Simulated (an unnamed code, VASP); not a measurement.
# MgO in VASP and in the unnamed code

```
CELL_PARAMETERS angstrom
0.00000 2.08165 2.08165
2.08165 0.00000 2.08165
2.08165 2.08165 0.00000
ATOMIC_POSITIONS crystal
Mg 0.00000 0.00000 0.00000
O 0.50000 0.50000 0.50000
```

Alike in both runs: functional LDA; k mesh 8 × 8 × 8; occupations gaussian, width 0.1 eV; no spin polarisation.

The unnamed code relaxed the structure, and its values are those at the end. VASP's run is a single point on that final structure, the one shown.

```csv
,VASP,unnamed code
version,VASP 6.6.1,unnamed code
potentials or method,"VASP PAW LDA potentials, release 64 (Mg, O), cutoff 520 eV","scalar-relativistic, plane waves, PAW"
valence electrons in the cell,8,16
```

|  | VASP | unnamed code | unnamed code less VASP |
| --- | --- | --- | --- |
| gap on the k mesh at the Fermi level (eV) | 5.00 | 5.01 | +0.005 |
| least direct gap on the mesh (eV) | 5.00 | 5.01 | +0.005 |
| pressure (GPa) | -2.2 | -0.3 | +1.86 |

LDA's correlation is that of Perdew and Zunger in VASP and of Perdew and Wang (1992) in the unnamed code. VASP's potentials hold 8 valence electrons a cell and the unnamed code's 16, so a difference there can come from the potentials and not from the codes.

How long it took:

- unnamed code: 2.2 s of wall time on 2 threads of an Intel Xeon at 2.3 GHz, started by `dft run input.yaml --threads 2 --pin off --max-ram 6144MiB --backend cpu --events-out ev --progress --plain --runs-dir out`.

Each time is that of a single run on a shared host, so it is rough. The unnamed code's time covers its whole relaxation, of 5 steps. The unnamed code was a development build.
